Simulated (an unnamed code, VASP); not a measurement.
## In2Sb in VASP and in the unnamed code

```
In Sb
1.0
     5.33140    0.00000    0.00000
    -2.66570    4.61713    0.00000
     0.00000    0.00000    6.39475
In Sb
4 2
Direct
  0.00000 0.00000 0.00000
  0.00000 0.00000 0.50000
  0.33333 0.66667 0.75000
  0.66667 0.33333 0.25000
  0.33333 0.66667 0.25000
  0.66667 0.33333 0.75000
```

Alike in both runs: functional PBEsol; k mesh 12 × 12 × 6; occupations gaussian, width 0.1 eV; no spin polarisation.

The unnamed code relaxed the structure, and its values are those at the end. VASP's run is a single point on that final structure, the one shown.

```csv
,VASP,unnamed code
version,VASP 6.6.1,unnamed code
potentials or method,"VASP PAW PBE potentials, release 64 (In_d, Sb)","scalar-relativistic, plane waves, PAW"
plane-wave cutoff (eV),500,420
valence electrons in the cell,62,82
```

```csv
,VASP,unnamed code,unnamed code less VASP
gap on the k mesh at the Fermi level (eV),none,none,-
pressure (GPa),0.0,0.0,+0.01
```

VASP's potentials were made for PBE, not for PBEsol. A gap of «none» marks a metal or a gap that the smearing closes. With one functional, cell and mesh, what is left measures potentials, basis and numerics. VASP's potentials hold 62 valence electrons a cell and the unnamed code's 82, so a difference there can come from the potentials and not from the codes.

Spin-orbit coupling is off throughout.

Cost of the runs:

|  | VASP | unnamed code |
| --- | --- | --- |
| wall time | not given | 245 s |
| run on | 1 core | 1 thread |
| processor | AMD EPYC 9R45 (Zen 5) | Arm Neoverse N1 |
| launch command | `mpirun -np 1 vasp_std > vasp.out` | `dft run input.yaml --threads 1 --pin off --max-ram 2560MiB --backend cpu --events-out ev --progress --plain --runs-dir out` |

Each run was timed once on a host shared with other jobs, which can slow it. The unnamed code's time covers its whole relaxation, of 4 steps. The unnamed code was a development build.
